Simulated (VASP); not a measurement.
# TiCo3 (P6_3/mmc) in VASP: single point with r2SCAN

Aim: the single point of TiCo3 with r2SCAN.

Program: VASP 6.6.1. These are calculated values, not measurements. Logs are shortened: lines on timing, memory, paths and dates and some standing lists are left out, and cuts for length are marked.

### 1 The cell of the first run

The structure is hexagonal, space group P6_3/mmc (No. 194). Conventional cell: a = 5.039 Å, b = 5.039 Å, c = 4.239 Å, α = 90.00°, β = 90.00°, γ = 120.00°. Within 3.3 Å of Ti (site symmetry -6m2) lie 12 Co at 2.52 to 2.60 Å. Co (site symmetry mm2) has 8 Co at 2.44 to 2.60 Å and 4 Ti at 2.52 to 2.60 Å within 3.2 Å.

### 2 Single point, r2SCAN, collinear spin, ferromagnetic start

File POSCAR:

```
TiCo3
1.0
    5.0389678942      0.0000000000      0.0000000000
   -2.5194839471      4.3638742052      0.0000000000
    0.0000000000      0.0000000000      4.2385477800
Ti Co
2 6
Direct
    0.3333333300      0.6666666700      0.2500000000
    0.6666666700      0.3333333300      0.7500000000
    0.8383728800      0.1616271100      0.2500000000
    0.8383728800      0.6767457700      0.2500000000
    0.3232542300      0.1616271100      0.2500000000
    0.1616271100      0.8383728800      0.7500000000
    0.1616271100      0.3232542300      0.7500000000
    0.6767457700      0.8383728800      0.7500000000
```

File INCAR.step1:

```
SYSTEM = TiCo3
ALGO = Normal ; EDIFF = 1E-5
ENCUT = 660 ; GGA = PE
GGA_COMPAT = .FALSE. ; ISMEAR = 0
ISPIN = 2 ; LASPH = .TRUE.
LCHARG = .FALSE. ; LMAXMIX = 4
LREAL = .FALSE. ; LWAVE = .TRUE.
MAGMOM = 0 0 3 3 3 3 3 3 ; NBANDS = 53
NELM = 200 ; PREC = Accurate
SIGMA = 0.1
```

File INCAR.step2:

```
SYSTEM = TiCo3
ALGO = Normal ; EDIFF = 1E-6
ENCUT = 660 ; GGA_COMPAT = .FALSE.
ISIF = 2 ; ISMEAR = 0
ISPIN = 2 ; ISTART = 1
LASPH = .TRUE. ; LCHARG = .FALSE.
LMAXMIX = 4 ; LMIXTAU = .TRUE.
LORBIT = 11 ; LREAL = .FALSE.
LWAVE = .FALSE. ; MAGMOM = 0 0 3 3 3 3 3 3
METAGGA = R2SCAN ; NBANDS = 53
NELM = 200 ; PREC = Accurate
SIGMA = 0.1
```

File KPOINTS:

```
k-points
0
G
  6 6 4
  0 0 0
```

Potentials or basis: VASP PAW PBE potentials, release 64 (Ti_sv, Co).

Started as:

```
$ cat potpaw_PBE.64/Ti_sv/POTCAR potpaw_PBE.64/Co/POTCAR > POTCAR
$ cp INCAR.step1 INCAR
$ mpirun -np 1 vasp_std > vasp.out
$ cp INCAR.step2 INCAR
$ mpirun -np 1 vasp_std > vasp.out
```

OUTCAR:

```text
SYSTEM = TiCo3
   EDIFF = 1E-6
   ENCUT = 660
   ISIF = 2
   ISMEAR = 0
   ISPIN = 2
   ISTART = 1
   LASPH = .TRUE.
   LORBIT = 11
   LREAL = .FALSE.
   METAGGA = R2SCAN
   NELM = 200
   PREC = Accurate

 ion  position               nearest neighbor table
   1  0.333  0.667  0.250-   5 2.52   3 2.52   4 2.52   4 2.52   3 2.52   5 2.52   6 2.60   6 2.60
                             7 2.60   7 2.60   8 2.60   8 2.60
   2  0.667  0.333  0.750-   7 2.52   6 2.52   8 2.52   8 2.52   6 2.52   7 2.52   3 2.60   3 2.60
                             4 2.60   4 2.60   5 2.60   5 2.60
   3  0.838  0.162  0.250-   4 2.44   5 2.44   1 2.52   1 2.52   8 2.55   8 2.55   7 2.55   7 2.55
                             2 2.60   2 2.60   5 2.60   4 2.60
   4  0.838  0.677  0.250-   3 2.44   5 2.44   1 2.52   1 2.52   8 2.55   8 2.55   6 2.55   6 2.55
                             2 2.60   2 2.60   5 2.60   3 2.60
   5  0.323  0.162  0.250-   4 2.44   3 2.44   1 2.52   1 2.52   6 2.55   6 2.55   7 2.55   7 2.55
                             2 2.60   2 2.60   3 2.60   4 2.60
   6  0.162  0.838  0.750-   8 2.44   7 2.44   2 2.52   2 2.52   5 2.55   5 2.55   4 2.55   4 2.55
                             1 2.60   1 2.60   7 2.60   8 2.60
   7  0.162  0.323  0.750-   8 2.44   6 2.44   2 2.52   2 2.52   3 2.55   3 2.55   5 2.55   5 2.55
                             1 2.60   1 2.60   6 2.60   8 2.60
   8  0.677  0.838  0.750-   6 2.44   7 2.44   2 2.52   2 2.52   4 2.55   4 2.55   3 2.55   3 2.55
                             1 2.60   1 2.60   7 2.60   6 2.60

  LATTYP: Found a hexagonal cell.
 ALAT       =     5.0389678942
 C/A-ratio  =     0.8411539563

  Lattice vectors:

 A1 = (   5.0389678942,   0.0000000000,   0.0000000000)
 A2 = (  -2.5194839471,   4.3638742052,   0.0000000000)
 A3 = (   0.0000000000,   0.0000000000,   4.2385477800)

Analysis of symmetry for initial positions (statically):
=====================================================================
 Subroutine PRICEL returns:
 Original cell was already a primitive cell.

 Routine SETGRP: Setting up the symmetry group for a
 hexagonal supercell.

 Subroutine GETGRP returns: Found 24 space group operations
 (whereof 12 operations were pure point group operations)
 out of a pool of 24 trial point group operations.

The static configuration has the point symmetry D_3d.
 The point group associated with its full space group is D_6h.

Analysis of symmetry for dynamics (positions and initial velocities):
=====================================================================
 Subroutine PRICEL returns:
 Original cell was already a primitive cell.

 Routine SETGRP: Setting up the symmetry group for a
 hexagonal supercell.

 Subroutine GETGRP returns: Found 24 space group operations
 (whereof 12 operations were pure point group operations)
 out of a pool of 24 trial point group operations.

The dynamic configuration has the point symmetry D_3d.
 The point group associated with its full space group is D_6h.

Analysis of structural, dynamic, and magnetic symmetry:
=====================================================================
 Subroutine PRICEL returns:
 Original cell was already a primitive cell.

 Routine SETGRP: Setting up the symmetry group for a
 hexagonal supercell.

 Subroutine GETGRP returns: Found 24 space group operations
 (whereof 12 operations were pure point group operations)
 out of a pool of 24 trial point group operations.

The overall configuration has the point symmetry D_3d.
 The point group associated with its full space group is D_6h.

 Subroutine INISYM returns: Found 24 space group operations
 (whereof 12 operations are pure point group operations),
 and found     1 'primitive' translations

----------------------------------------------------------------------------------------

                                     Primitive cell

  volume of cell :      93.2032

  direct lattice vectors                    reciprocal lattice vectors
     5.038967894  0.000000000  0.000000000     0.198453338  0.114577088  0.000000000
    -2.519483947  4.363874205  0.000000000     0.000000000  0.229154177  0.000000000
     0.000000000  0.000000000  4.238547780     0.000000000  0.000000000  0.235929864

  length of vectors
     5.038967894  5.038967894  4.238547780     0.229154177  0.229154177  0.235929864

  position of ions in fractional coordinates (direct lattice)
     0.333333330  0.666666670  0.250000000
     0.666666670  0.333333330  0.750000000
     0.838372880  0.161627110  0.250000000
     0.838372880  0.676745770  0.250000000
     0.323254230  0.161627110  0.250000000
     0.161627110  0.838372880  0.750000000
     0.161627110  0.323254230  0.750000000
     0.676745770  0.838372880  0.750000000

  ion indices of the primitive-cell ions
   primitive index   ion index
                 1           1
                 2           2
                 3           3
                 4           4
                 5           5
                 6           6
                 7           7
                 8           8

----------------------------------------------------------------------------------------

 KPOINTS: k-points

Automatic generation of k-mesh.
 Grid dimensions read from file:
 generate k-points for:    6    6    4

 Generating k-lattice:

  Cartesian coordinates                     Fractional coordinates (reciprocal lattice)
     0.033075556  0.019096181  0.000000000     0.166666667  0.000000000  0.000000000
     0.000000000  0.038192363  0.000000000     0.000000000  0.166666667  0.000000000
     0.000000000  0.000000000  0.058982466     0.000000000  0.000000000  0.250000000

  Length of vectors
     0.038192363  0.038192363  0.058982466

  Shift w.r.t. Gamma in fractional coordinates (k-lattice)
     0.000000000  0.000000000  0.000000000

 Subroutine IBZKPT returns following result:
 ===========================================

 Found     21 irreducible k-points:

 Following reciprocal coordinates:
            Coordinates               Weight
  0.000000  0.000000  0.000000      1.000000
  0.166667 -0.000000  0.000000      6.000000
  0.333333  0.000000  0.000000      6.000000
  0.500000  0.000000  0.000000      3.000000
  0.166667  0.166667  0.000000      6.000000
  0.333333  0.166667  0.000000     12.000000
[... 13 lines left out ...]
  0.333333  0.166667  0.500000     12.000000
  0.333333  0.333333  0.500000      2.000000
   k-points           NKPTS =     21   k-points in BZ     NKDIM =     21   number of bands    NBANDS=     53
   number of dos      NEDOS =    301   number of ions     NIONS =      8
   total plane-waves  NPLWV =  63504
   dimension x,y,z NGX =    42 NGY =   42 NGZ =   36
   dimension x,y,z NGXF=    84 NGYF=   84 NGZF=   72
   ions per type =               2   6
   NGX,Y,Z   is equivalent  to a cutoff of  13.86, 13.86, 14.12 a.u.
   NGXF,Y,Z  is equivalent  to a cutoff of  27.71, 27.71, 28.24 a.u.
 SYSTEM =  TiCo3
   PREC   = accura    normal or accurate (medium, high low for compatibility)
   ISTART =      1    job   : 0-new  1-cont  2-samecut
   ICHARG =      0    charge: 1-file 2-atom 10-const
   ISPIN  =      2    spin polarized calculation?
   LNONCOLLINEAR =      F non collinear calculations
   LSORBIT =      F    spin-orbit coupling
   LASPH  =      T    aspherical Exc in radial PAW
   ENCUT  =  660.0 eV  48.51 Ry    6.96 a.u.  10.56 10.56  8.88*2*pi/ulx,y,z
   NELM   =    200;   NELMIN=  2; NELMDL=  0     # of ELM steps
   EDIFF  = 0.1E-05   stopping-criterion for ELM
   LREAL  =      F    real-space projection
   EDIFFG = 0.1E-04   stopping-criterion for IOM
   NSW    =      0    number of steps for IOM
   IBRION =     -1    ionic relax: 0-MD 1-quasi-New 2-CG
   NFREE  =      0    steps in history (QN), initial steepest desc. (CG)
   ISIF   =      2    stress and relaxation
   ISYM   =      2    0-nonsym 1-usesym 2-fastsym
   POTIM  = 0.5000    time-step for ionic-motion
   TEBEG  =    0.0;   TEEND  =   0.0 temperature during run
   PSTRESS=    0.0 pullay stress
   NELECT =      78.0000    total number of electrons
   NUPDOWN=      -1.0000    fix difference up-down
   EMIN   =  10.00;   EMAX   =-10.00  energy-range for DOS
   EFERMI =   0.00;   METHOD = LEGACY
   ISMEAR =     0;   SIGMA  =   0.10  broadening in eV -4-tet -1-fermi 0-gaus
   EFERMI_NEDOS =   21; number of points for ismear=-14 and -15
   IALGO  =     38    algorithm
   IMIX   =      4    mixing-type and parameters
     AMIX     =   0.40;   BMIX     =  1.00
     AMIX_MAG =   1.60;   BMIX_MAG =  1.00
  volume/ion in A,a.u.               =      11.65        78.62
  Fermi-wavevector in a.u.,A,eV,Ry     =   1.542752  2.915378 32.382997  2.380083
  Thomas-Fermi vector in A             =   2.648512
   LORBIT       =     11    0 simple, 1 ext, 2 COOP (PROOUT), +10 PAW based schemes
   METAGGA = R2SCAN    functional components
   LHFCALC =     F    Hartree Fock is set to
   AEXX    =    0.0000 exact exchange contribution
   IVDW    =     0    specifies the selected vdW correction
   LEPSILON=     F    determine dielectric tensor
   LRPA    =     F    only Hartree local field effects (RPA)
 spin polarized calculation
 Gauss-broadening in eV      SIGMA  =   0.10
  energy-cutoff  :      660.00
  volume of cell :       93.20
 maximum number of plane-waves:      3618
   NGX = 21   NGY = 21   NGZ = 17

 number of electron      77.9999979 magnetization       6.1395179

 Free energy of the ion-electron system (eV)
  ---------------------------------------------------
  ext. energy  EPLUGINS =         0.00000000
  ---------------------------------------------------
  free energy    TOTEN  =      -106.28118681 eV

  energy without entropy =     -106.24496484  energy(sigma->0) =     -106.26307583

 E-fermi :  10.3258     XC(G=0): -14.3111

 val. band max:       10.3187698169   @ k =   0.5000   0.0000   0.0000
 cond. band min:      10.3272591648   @ k =   0.3333   0.1667   0.2500
 fundamental gap:      0.0084893478
 Fermi energy:        10.3258077569

 spin component 1

 k-point     1 :       0.0000    0.0000    0.0000
  band No.  band energies     occupation
      1     -48.3152      1.00000
      2     -48.3067      1.00000
      3     -23.5936      1.00000
      4     -23.5936      1.00000
      5     -23.5556      1.00000
      6     -23.5556      1.00000
[... 43 lines left out ...]
     50      12.5855      0.00000
     51      14.0767      0.00000
[... 1078 lines left out ...]
     50      12.7988      0.00000
     51      13.4647      0.00000
 Fermi energy:        10.3258077569

 spin component 2

 k-point     1 :       0.0000    0.0000    0.0000
  band No.  band energies     occupation
      1     -49.0822      1.00000
      2     -49.0731      1.00000
      3     -24.3684      1.00000
      4     -24.3684      1.00000
      5     -24.3281      1.00000
      6     -24.3281      1.00000
[... 43 lines left out ...]
     50      13.0149      0.00000
     51      13.8824      0.00000
[... 1078 lines left out ...]
     50      12.6537      0.00000
     51      13.1224      0.00000
 [bands above 51 left out]

------------------------ aborting loop because EDIFF is reached ----------------------------------------

  FORCE on cell =-STRESS in cart. coord.  units (eV):
  Direction    XX          YY          ZZ          XY          YZ          ZX
  --------------------------------------------------------------------------------------
  -------------------------------------------------------------------------------------
  Total       -0.0251214     -0.0251214     -0.7820035      0.0000000     -0.0000000      0.0000000
  in kB       -0.4318403     -0.4318403    -13.4427577      0.0000000     -0.0000000      0.0000000
  external PRESSURE =      -4.7688128 kB  Pullay stress =       0.0000000 kB

 VOLUME and BASIS-vectors are now :
 -----------------------------------------------------------------------------
  energy-cutoff  :      660.00
  volume of cell :       93.20
      direct lattice vectors                 reciprocal lattice vectors
     5.038967894  0.000000000  0.000000000     0.198453338  0.114577088  0.000000000
    -2.519483947  4.363874205  0.000000000     0.000000000  0.229154177  0.000000000
     0.000000000  0.000000000  4.238547780     0.000000000  0.000000000  0.235929864

 POSITION                                       TOTAL-FORCE (eV/Angst)
 -----------------------------------------------------------------------------------
     -0.00000      2.90925      1.05964         0.000000      0.000000      0.000000
      2.51948      1.45462      3.17891         0.000000     -0.000000      0.000000
      3.81732      0.70532      1.05964         0.014159     -0.008175      0.000000
      2.51948      2.95323      1.05964         0.000000      0.016349      0.000000
      1.22165      0.70532      1.05964        -0.014159     -0.008175     -0.000000
     -1.29783      3.65855      3.17891        -0.014159      0.008175      0.000000
     -0.00000      1.41064      3.17891        -0.000000     -0.016349      0.000000
      1.29783      3.65855      3.17891         0.014159      0.008175      0.000000
 -----------------------------------------------------------------------------------
    total drift:                               -0.000018      0.000005      0.000000

  FREE ENERGIE OF THE ION-ELECTRON SYSTEM (eV)
  ---------------------------------------------------
  free  energy   TOTEN  =      -106.2811868063 eV

  energy  without entropy=     -106.2449648438  energy(sigma->0) =     -106.26307583

 total charge

# of ion       s       p       d       tot
------------------------------------------
    1        2.248   6.200   1.894  10.342
    2        2.248   6.200   1.894  10.342
    3        0.535   0.546   7.283   8.365
    4        0.535   0.546   7.283   8.365
    5        0.535   0.546   7.283   8.365
    6        0.535   0.546   7.283   8.365
    7        0.535   0.546   7.283   8.365
    8        0.535   0.546   7.283   8.365
--------------------------------------------------
tot          7.707  15.679  47.486  70.873

 magnetization (x)

# of ion       s       p       d       tot
------------------------------------------
    1       -0.026  -0.047  -0.610  -0.682
    2       -0.026  -0.047  -0.610  -0.682
    3        0.001  -0.057   1.410   1.354
    4        0.001  -0.057   1.410   1.354
    5        0.001  -0.057   1.410   1.354
    6        0.001  -0.057   1.410   1.354
    7        0.001  -0.057   1.410   1.354
    8        0.001  -0.057   1.410   1.354
--------------------------------------------------
tot         -0.046  -0.432   7.239   6.760
```

Run time: 10 min. Hardware: 1 thread of Intel Xeon 6975P-C (Granite Rapids), shared host; peak memory 0.45 GiB.

What came out:

```
Free energy                                           : -106.2812 eV
Pressure                                              : -0.5 GPa
Largest force                                         : 0.016 eV/Å
Net moment                                            : 6.14 μB per cell
Site moments                                          : Ti -0.68; Co +1.35 μB
Valence electrons inside the program's atomic spheres : Ti 10.34; Co 8.37
```

Forces on the atoms (eV/Å):
```
Ti   0.000  0.000  0.000
Ti   0.000  0.000  0.000
Co   0.014 -0.008  0.000
Co   0.000  0.016  0.000
Co  -0.014 -0.008  0.000
Co  -0.014  0.008  0.000
Co   0.000 -0.016  0.000
Co   0.014  0.008  0.000
```

Caveat: the k points lie up to 0.37 Å⁻¹ apart; the PAW data sets were made with another functional, which shifts forces and pressure a little.
